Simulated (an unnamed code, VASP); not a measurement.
**Two plane-wave programs on Au**

File POSCAR:

```
Au
1.0
    2.7748612535     -1.8339710146      0.0000000000
    2.7748612535      1.8339710146      0.0000000000
    0.0000000000      0.0000000000      7.4812248269
Au
4
Direct
    0.8500000000      0.1500000000      0.1170000000
    0.6500000000      0.3500000000      0.6170000000
    0.1500000000      0.8500000000      0.8830000000
    0.3500000000      0.6500000000      0.3830000000
```

INCAR.step1

```
PREC = Accurate
ENCUT = 520
ISMEAR = 0
SIGMA = 0.1
LREAL = F
LASPH = T
NELM = 100
NBANDS = 30
GGA = PE
ALGO = Normal
EDIFF = 1E-4
LWAVE = T
LCHARG = F
```

INCAR.step2

```
PREC = Accurate
ENCUT = 520
EDIFF = 1E-6
ISMEAR = 0
SIGMA = 0.1
LREAL = F
LASPH = T
NELM = 100
ALGO = Normal
ISIF = 2
LWAVE = F
LCHARG = T
METAGGA = R2SCAN
LMIXTAU = T
LELF = T
LVHAR = T
NBANDS = 30
ISTART = 1
```

File KPOINTS:

```
Automatic mesh
0
Gamma
  6 6 4
```

Input for the unnamed code:

```yaml
crystal:
  lattice:
    - [2.7748612535, -1.8339710146, 0.0]
    - [2.7748612535, 1.8339710146, 0.0]
    - [0.0, 0.0, 7.4812248269]
  atoms:
    - { symbol: Au, position: [0.85, 0.15, 0.117] }
    - { symbol: Au, position: [0.65, 0.35, 0.617] }
    - { symbol: Au, position: [0.15, 0.85, 0.883] }
    - { symbol: Au, position: [0.35, 0.65, 0.383] }
basis:
  ecutwfc: 500
kpoints:
  mp_grid: { grid: [6, 6, 4] }
hamiltonian:
  xc: r2scan
scf:
  occupations: { method: gaussian, width: 0.1 }
  lower_state_search: "off"
output:
  forces: true
  stress: true
  eigenvalues: true
```

Alike in both runs: task single point; functional r2SCAN; k mesh 6 × 6 × 4; occupations gaussian, width 0.1 eV; no spin polarisation.

```csv
,VASP,unnamed code
version,VASP 6.6.1,unnamed code
potentials or method,"VASP PAW PBE potentials, release 64 (Au)","scalar-relativistic, plane waves, PAW"
plane-wave cutoff (eV),520,500
valence electrons in the cell,44,76
```

```csv
,VASP,unnamed code,unnamed code less VASP
gap on the k mesh at the Fermi level (eV),none,none,-
rms of the force components (eV/Å),9.181,9.570,+0.3881
```

VASP's potentials were made for PBE, not for r2SCAN. Atom by atom the forces differ by 0.388 eV/Å (rms over components). A gap of «none» marks a metal or a gap that the smearing closes. VASP's potentials hold 44 valence electrons a cell and the unnamed code's 76, so a difference there can come from the potentials and not from the codes.

Spin-orbit coupling is off throughout.
